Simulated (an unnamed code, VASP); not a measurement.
# CoCN in VASP and in the unnamed code

```
Co C N
1.0
     1.40199    0.80944    3.60704
    -1.40199    0.80944    3.60704
     0.00000   -1.61888    3.60704
Co C N
1 1 1
Direct
  0.99750 0.99750 0.99750
  0.55512 0.55512 0.55512
  0.43817 0.43817 0.43817
```

Alike in both runs: task single point; functional PBEsol; k mesh 6 × 6 × 6; occupations gaussian, width 0.1 eV; no spin polarisation.

|  | VASP | unnamed code |
| --- | --- | --- |
| version | VASP 6.6.1 | unnamed code |
| potentials or method | VASP PAW PBE potentials, release 64 (Co, C, N), cutoff 600 eV | scalar-relativistic, plane waves, PAW |
| valence electrons in the cell | 18 | 26 |

VASP gave:

* gap on the k mesh at the Fermi level (eV): none
* pressure (GPa): -9.5
* traceless stress, the component that is largest in VASP (GPa): 1.53
* rms of the force components (eV/Å): 0.193

Estimate the unnamed code's values.

gap on the k mesh at the Fermi level (eV): none; pressure (GPa): -9.8; traceless stress, the component that is largest in VASP (GPa): 1.19; rms of the force components (eV/Å): 0.179.

VASP's potentials were made for PBE, not for PBEsol. Atom by atom the forces differ by 0.015 eV/Å (rms over components). A gap of «none» marks a metal or a gap that the smearing closes. VASP's potentials hold 18 valence electrons a cell and the unnamed code's 26, so a difference there can come from the potentials and not from the codes. The unnamed code's warnings: force scf threshold loose, stress scf threshold loose.

The k mesh is coarse, so the values compare programs but aren't converged.

Cost of the runs:

|  | VASP | unnamed code |
| --- | --- | --- |
| wall time | not given | 3 s |
| run on | 1 core | 1 thread |
| processor | Intel Xeon 6975P-C | not recorded |
| launch command | `mpirun -np 1 vasp_std > vasp.out` | `dft run input.yaml --threads 1 --pin off --max-ram 1331MiB --backend cpu --events-out ev --progress --plain --runs-dir out` |

Each run was timed once on a shared host, so it is rough. A time includes anything else that the run computed. The unnamed code was a development build.
